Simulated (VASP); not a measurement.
Input of a VASP 6.6.1 run:

Contents of INCAR:

```
ALGO = Normal
EDIFF = 1E-6
ENCUT = 520
GGA = PE
ISIF = 2
ISMEAR = 0
LASPH = T
LCHARG = F
LREAL = F
LWAVE = F
NBANDS = 18
NELM = 60
PREC = Accurate
SIGMA = 0.1
```

File KPOINTS:

```
k-points
0
Gamma
  6 6 6
```

Contents of POSCAR:

```
Ir2C
1.0
    1.6128803759      0.9311969192      4.1036468594
   -1.6128803759      0.9311969192      4.1036468594
    0.0000000000     -1.8623938384      4.1036468594
Ir C
2 1
Direct
    0.7495226856      0.7495226856      0.7495226856
    0.2504773144      0.2504773144      0.2504773144
    0.0000000000      0.0000000000      0.0000000000
```

Potentials or basis: VASP PAW PBE potentials, release 64 (Ir, C).

The run is started by

```console
$ cat potpaw_PBE.64/Ir/POTCAR potpaw_PBE.64/C/POTCAR > POTCAR
$ mpirun -np 1 vasp_std > vasp.out
```

Q: Estimate the pressure.

A: 1.6 GPa.

Q: What does it give for the largest force?

A: 0.085 eV/Å.

Q: Estimate the band gap on the k mesh.

A: Zero (bands 11 and 12 overlap by 3.11 eV).

Forces on the atoms (eV/Å):
```
Ir   0.000  0.000  0.085
Ir   0.000  0.000 -0.085
C    0.000  0.000  0.000
```

Caveat: the k points lie up to 0.38 Å⁻¹ apart, too coarse for converged energies and pressures of a metal; spin-orbit coupling is left out, which moves the levels of the heavy elements.

Time and hardware: the PBE single point behind this (3 atoms in its input) took 16 s of wall time on one MPI rank of Intel Xeon 6975P-C (Granite Rapids). The host was shared with other jobs.
